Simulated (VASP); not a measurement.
Ag2O: single point with r2SCAN

The system is Ag2O.

```xyz
6
Lattice="4.7561 0.0000 0.0000 0.0000 4.7561 0.0000 0.0000 0.0000 4.7561" Properties=species:S:1:pos:R:3 pbc="T T T"
Ag    1.1890    1.1890    1.1890
Ag    1.1890    3.5671    3.5671
Ag    3.5671    3.5671    1.1890
Ag    3.5671    1.1890    3.5671
O     0.0000    0.0000    0.0000
O     2.3781    2.3781    2.3781
```

* Program: VASP 6.6.1
* Task: single point
* Functional: r2SCAN
* Potentials or basis: VASP PAW PBE potentials, release 64 (Ag, O)
* Cutoff: 660 eV
* k mesh: 4 × 4 × 4
* Occupations: fermi-dirac, width 0.02 eV
* Spin: no spin polarisation
* Dipole correction: no
* Further INCAR settings: ALGO = Normal; EDIFF = 1e-06; NBANDS = 37

```json
{"Pressure": "-0.1 GPa", "Band gap on the k mesh": "0.24 eV"}
```

Levels at points of the mesh, in eV from the valence-band top:
| k point | band 26 | band 27 | band 28 | band 29 | band 30 | band 31 |
| --- | --- | --- | --- | --- | --- | --- |
| (0.00, 0.00, 0.00) | 0.00 | 0.00 | 0.00 | 0.24 | 2.43 | 2.43 |
| (0.50, 0.00, 0.00) | -1.61 | -0.46 | -0.46 | 2.34 | 2.34 | 5.11 |
| (0.50, 0.50, 0.00) | -1.62 | -0.81 | -0.81 | 2.43 | 2.43 | 4.04 |
| (0.50, 0.50, 0.50) | -0.68 | -0.68 | -0.68 | 2.94 | 2.94 | 2.94 |

Run time: 2.2 min on 1 thread of Intel(R) Xeon(R) 6975P-C (Granite Rapids), on a shared host, peak memory 0.26 GiB.

Caveat: semilocal functionals underestimate gaps, and a narrow one can read as zero; the PAW data sets were made with another functional, which shifts forces and pressure a little.
